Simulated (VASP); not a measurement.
Here is a VASP 6.6.1 calculation.

INCAR

```
  ALGO = Normal
  EDIFF = 1E-6
  ENCUT = 600
  GGA = PE
  GGA_COMPAT = False
  ISIF = 2
  ISMEAR = 0
  LASPH = True
  LCHARG = False
  LREAL = False
  LWAVE = False
  NBANDS = 20
  NELM = 120
  PREC = Accurate
  SIGMA = 0.1
```

Contents of KPOINTS:

```
k-points
0
Gamma
  3 3 4
```

File POSCAR:

```
Mg7Se
1.0
    6.1605334859      0.0000000000      0.0000000000
   -3.0802667429      5.3351784996      0.0000000000
    0.0000000000      0.0000000000      5.4475963592
Mg Se
7 1
Direct
    0.5013131435      0.0026262870      0.0000000000
    0.6684344890      0.8342172445      0.5000000000
    0.6666666667      0.3333333333      0.5000000000
    0.1657827555      0.8342172445      0.5000000000
    0.9973737130      0.4986868565      0.0000000000
    0.5013131435      0.4986868565      0.0000000000
    0.1657827555      0.3315655110      0.5000000000
    0.0000000000      0.0000000000      0.0000000000
```

Potentials or basis: VASP PAW PBE potentials, release 64 (Mg, Se).

The run is started by

```sh
$ cat potpaw_PBE.64/Mg/POTCAR potpaw_PBE.64/Se/POTCAR > POTCAR
$ mpirun -np 1 vasp_std > vasp.out
```

Problem. What does it give for the pressure?

Solution. -0.1 GPa.

Problem. Predict the band gap on the k mesh.

Solution. Zero (bands 10 and 11 overlap by 0.75 eV).

Problem. Estimate the largest force.

Solution. 0.006 eV/Å.

Stress tensor (GPa, compression positive):
```
-0.11  0.00  0.00
 0.00 -0.11  0.00
 0.00  0.00 -0.02
```

Caveat: the k points lie up to 0.39 Å⁻¹ apart, too coarse for converged energies and pressures of a metal; semilocal functionals underestimate gaps, and a narrow one can read as zero.

The PBE single point behind this (8 atoms in its input) took 58 s (wall time) on one MPI rank of Intel Xeon 8481C. The host was shared, so the time is rough.
